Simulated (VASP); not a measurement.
Tc, 1 atom in the cell. It takes space group I4/mmm (No. 139, tetragonal). The conventional cell has a = 3.878 Å, b = 3.878 Å, c = 7.937 Å, α = 90.00°, β = 90.00°, γ = 90.00°. Tc (site symmetry 4/mmm) has 12 Tc at 3.88 to 4.82 Å within 5.1 Å. 

* Program: VASP 6.6.1
* Task: single point
* Functional: LDA
* Potentials or basis: VASP PAW LDA potentials, release 64 (Tc_pv)
* Cutoff: 500 eV
* k mesh: 8 × 8 × 8
* Occupations: fermi-dirac, width 0.15 eV
* Spin: no spin polarisation
* Dipole correction: no
* Further INCAR settings: ALGO = Normal; EDIFF = 1e-06; NBANDS = 12

Potentials or basis: VASP PAW LDA potentials, release 64 (Tc_pv).

Launch:

```console
$ cat potpaw_LDA.64/Tc_pv/POTCAR > POTCAR
$ mpirun -np 1 vasp_std > vasp.out
```

Hardware: 1 thread of Intel Xeon 8481C (shared host).

Task: How long does it take, and how much memory?

Result: Wall time 44 s on 1 thread of Intel Xeon 8481C, with other jobs on the host, peak memory 0.18 GiB. Counts: scf iterations 12, k points 59.
